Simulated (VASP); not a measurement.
# MoS2 in VASP: single point with LDA

Aim: the single point of MoS2 with LDA.

Program: VASP 6.6.1. These are calculated values, not measurements. Logs are shortened: lines on timing, memory, paths and dates and some standing lists are left out, and cuts for length are marked.

## Step 1: The cell of the first run

The cell holds a sheet with vacuum, 3 atoms: a = 3.120 Å, b = 3.120 Å, c = 30.040 Å, α = 90.00°, β = 90.00°, γ = 120.00°.

## Step 2: Single point, LDA

File INCAR:

```
SYSTEM = MoS2
PREC = Accurate
ENCUT = 400
EDIFF = 1E-6
ISMEAR = 0
SIGMA = 0.03
LREAL = .False.
LASPH = .True.
NELM = 120
ALGO = Normal
ISIF = 2
LWAVE = .False.
LCHARG = .False.
LDIPOL = .True.
IDIPOL = 3
DIPOL = 0.5 0.5 0.285
GGA = CA
NBANDS = 20
GGA_COMPAT = .False.
NELMDL = -8
```

File KPOINTS:

```
Automatic mesh
0
Gamma
  12 12 1
  0 0 0
```

File POSCAR:

```
MoS2
1.0
    3.1200740388      0.0000000000      0.0000000000
   -1.5600370194      2.7020633793      0.0000000000
    0.0000000000      0.0000000000     30.0399999981
S Mo
2 1
Direct
    0.6666666667      0.3333333333      0.2332572955
    0.6666666667      0.3333333333      0.3366494955
    0.3333333333      0.6666666667      0.2849533955
```

Potentials or basis: VASP PAW LDA potentials, release 64 (S, Mo_sv).

Command:

```bash
cat potpaw_LDA.64/S/POTCAR potpaw_LDA.64/Mo_sv/POTCAR > POTCAR
mpirun -np 1 vasp_std > vasp.out
```

OUTCAR:

```text
SYSTEM = MoS2
   PREC = Accurate
   ENCUT = 400
   EDIFF = 1E-6
   ISMEAR = 0
   LREAL = .False.
   LASPH = .True.
   NELM = 120
   ISIF = 2
   GGA = CA
   NELMDL = -8

 ion  position               nearest neighbor table
   1  0.667  0.333  0.233-   3 2.38   3 2.38   3 2.38
   2  0.667  0.333  0.337-   3 2.38   3 2.38   3 2.38
   3  0.333  0.667  0.285-   1 2.38   2 2.38   1 2.38   2 2.38   1 2.38   2 2.38

  LATTYP: Found a hexagonal cell.
 ALAT       =     3.1200740388
 C/A-ratio  =     9.6279766520

  Lattice vectors:

 A1 = (   3.1200740388,   0.0000000000,   0.0000000000)
 A2 = (  -1.5600370194,   2.7020633793,   0.0000000000)
 A3 = (   0.0000000000,   0.0000000000,  30.0399999981)

Analysis of symmetry for initial positions (statically):
=====================================================================
 Subroutine PRICEL returns:
 Original cell was already a primitive cell.

 Routine SETGRP: Setting up the symmetry group for a
 hexagonal supercell.

 Subroutine GETGRP returns: Found 12 space group operations
 (whereof  6 operations were pure point group operations)
 out of a pool of 24 trial point group operations.

The static configuration has the point symmetry C_3v.
 The point group associated with its full space group is D_3h.

Analysis of symmetry for dynamics (positions and initial velocities):
=====================================================================
 Subroutine PRICEL returns:
 Original cell was already a primitive cell.

 Routine SETGRP: Setting up the symmetry group for a
 hexagonal supercell.

 Subroutine GETGRP returns: Found 12 space group operations
 (whereof  6 operations were pure point group operations)
 out of a pool of 24 trial point group operations.

The dynamic configuration has the point symmetry C_3v.
 The point group associated with its full space group is D_3h.

 Subroutine INISYM returns: Found 12 space group operations
 (whereof  6 operations are pure point group operations),
 and found     1 'primitive' translations

----------------------------------------------------------------------------------------

                                     Primitive cell

  volume of cell :     253.2564

  direct lattice vectors                    reciprocal lattice vectors
     3.120074039  0.000000000  0.000000000     0.320505215  0.185043772  0.000000000
[... 84 lines left out ...]
   EDIFFG = 0.1E-04   stopping-criterion for IOM
   NSW    =      0    number of steps for IOM
   IBRION =     -1    ionic relax: 0-MD 1-quasi-New 2-CG
   NFREE  =      0    steps in history (QN), initial steepest desc. (CG)
   ISIF   =      2    stress and relaxation
   ISYM   =      2    0-nonsym 1-usesym 2-fastsym
   POTIM  = 0.5000    time-step for ionic-motion
   TEBEG  =    0.0;   TEEND  =   0.0 temperature during run
   PSTRESS=    0.0 pullay stress
   NELECT =      26.0000    total number of electrons
   NUPDOWN=      -1.0000    fix difference up-down
   EMIN   =  10.00;   EMAX   =-10.00  energy-range for DOS
   EFERMI =   0.00;   METHOD = LEGACY
   ISMEAR =     0;   SIGMA  =   0.03  broadening in eV -4-tet -1-fermi 0-gaus
   EFERMI_NEDOS =   21; number of points for ismear=-14 and -15
   IALGO  =     38    algorithm
   IMIX   =      4    mixing-type and parameters
     AMIX     =   0.40;   BMIX     =  1.00
     AMIX_MAG =   1.60;   BMIX_MAG =  1.00
  volume/ion in A,a.u.               =      84.42       569.69
  Fermi-wavevector in a.u.,A,eV,Ry     =   0.766559  1.448587  7.994965  0.587613
  Thomas-Fermi vector in A             =   1.866925
   LORBIT       =      0    0 simple, 1 ext, 2 COOP (PROOUT), +10 PAW based schemes
   GGA     = CA    functional components
   LHFCALC =     F    Hartree Fock is set to
   AEXX    =    0.0000 exact exchange contribution
   IVDW    =     0    specifies the selected vdW correction
   LEPSILON=     F    determine dielectric tensor
   LRPA    =     F    only Hartree local field effects (RPA)
 non-spin polarized calculation
 Gauss-broadening in eV      SIGMA  =   0.03
  energy-cutoff  :      400.00
  volume of cell :      253.26
 maximum number of plane-waves:      4641
   NGX = 11   NGY = 11   NGZ = 97

 dipolmoment           0.000000      0.000000     -0.000007 electrons x Angstroem

 number of electron      26.0000001 magnetization

 dipolmoment           0.000000      0.000000      0.000005 electrons x Angstroem

 Free energy of the ion-electron system (eV)
  ---------------------------------------------------
  ext. energy  EPLUGINS =         0.00000000
  ---------------------------------------------------
  free energy    TOTEN  =       -24.36509318 eV

  energy without entropy =      -24.36509318  energy(sigma->0) =      -24.36509318

 E-fermi :  -3.3118     XC(G=0):  -2.6640

 val. band max:       -3.4460358481   @ k =   0.3333   0.3333   0.0000
 cond. band min:      -1.5770177218   @ k =   0.3333   0.3333   0.0000
 fundamental gap:      1.8690181262
 Fermi energy:        -3.3118353630

 k-point     1 :       0.0000    0.0000    0.0000
  band No.  band energies     occupation
      1     -63.8480      2.00000
      2     -38.2473      2.00000
      3     -37.9501      2.00000
      4     -37.9501      2.00000
      5     -17.6856      2.00000
      6     -16.2896      2.00000
[... 426 lines left out ...]
     19       4.1682      0.00000
     20       6.1495      0.00000

------------------------ aborting loop because EDIFF is reached ----------------------------------------

 vacuum level on the upper side and lower side of the slab       (xc-potential included)        -0.007        -0.008

  FORCE on cell =-STRESS in cart. coord.  units (eV):
  Direction    XX          YY          ZZ          XY          YZ          ZX
  --------------------------------------------------------------------------------------
  -------------------------------------------------------------------------------------
  Total       -0.0276668     -0.0276668     -0.0536562      0.0000000      0.0000000      0.0000000
  in kB       -0.1750288     -0.1750288     -0.3394455      0.0000000      0.0000000      0.0000000
  external PRESSURE =      -0.2298343 kB  Pullay stress =       0.0000000 kB

 VOLUME and BASIS-vectors are now :
 -----------------------------------------------------------------------------
  energy-cutoff  :      400.00
  volume of cell :      253.26
      direct lattice vectors                 reciprocal lattice vectors
     3.120074039  0.000000000  0.000000000     0.320505215  0.185043772  0.000000000
    -1.560037019  2.702063379  0.000000000     0.000000000  0.370087544  0.000000000
     0.000000000  0.000000000 30.039999998     0.000000000  0.000000000  0.033288948

 POSITION                                       TOTAL-FORCE (eV/Angst)
 -----------------------------------------------------------------------------------
      1.56004      0.90069      7.00705        -0.000000      0.000000     -0.013564
      1.56004      0.90069     10.11295        -0.000000      0.000000      0.013564
     -0.00000      1.80138      8.56000         0.000000      0.000000     -0.000000
 -----------------------------------------------------------------------------------
    total drift:                                0.000001     -0.000000      0.000067

  FREE ENERGIE OF THE ION-ELECTRON SYSTEM (eV)
  ---------------------------------------------------
  free  energy   TOTEN  =       -24.3650931759 eV

  energy  without entropy=      -24.3650931759  energy(sigma->0) =      -24.36509318

 vacuum level on the upper side and lower side of the slab         2.699         2.699
```

Wall time 100 s (1 thread of Intel Xeon 8481C, shared host); peak memory 0.24 GiB.

What came out:

- Free energy: -24.3651 eV
- Largest force: 0.014 eV/Å
- Band gap on the k mesh: 1.87 eV

Forces on the atoms (eV/Å):
```
S    0.000  0.000 -0.014
S    0.000  0.000  0.014
Mo   0.000  0.000  0.000
```
